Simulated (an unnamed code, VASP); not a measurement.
## One calculation of CuMo2, two programs

```
Cu Mo
1.0
     4.45173    0.00000    0.00000
    -2.22587    3.85531    0.00000
     0.00000    0.00000    2.62106
Cu Mo
1 2
Direct
  0.00000 0.00000 0.00000
  0.33333 0.66667 0.50000
  0.66667 0.33333 0.50000
```

Alike in both runs: functional PBE; k mesh 12 × 12 × 18; occupations gaussian, width 0.1 eV; no spin polarisation.

The unnamed code relaxed the structure, and its values are those at the end. VASP's run is a single point on that final structure, the one shown.

```csv
,VASP,unnamed code
version,VASP 6.6.1,unnamed code
potentials or method,"VASP PAW PBE potentials, release 64 (Cu, Mo_sv)","scalar-relativistic, plane waves, PAW"
plane-wave cutoff (eV),520,420
valence electrons in the cell,39,47
```

```csv
,VASP,unnamed code,unnamed code less VASP
gap on the k mesh at the Fermi level (eV),none,none,-
pressure (GPa),0.4,0.0,-0.41
```

A gap of «none» marks a metal or a gap that the smearing closes. The functional is the same, so the differences come from potentials, cutoffs and numerics. VASP's potentials hold 39 valence electrons a cell and the unnamed code's 47, so a difference there can come from the potentials and not from the codes.

Cost of the runs:

|  | unnamed code | VASP |
| --- | --- | --- |
| wall time | 69 s | not given |
| run on | 1 thread | 1 core |
| processor | Intel Xeon Platinum 8375C (Ice Lake) | Intel Xeon 8259CL |
| launch command | `dft run input.yaml --threads 1 --pin off --max-ram 2560MiB --backend cpu --events-out ev --progress --plain --runs-dir out` | `mpirun -np 1 vasp_std > vasp.out` |

Each time is that of a single run on a host shared with other jobs, which can slow it. The unnamed code's time covers its whole relaxation, of 5 steps. The unnamed code was a development build.
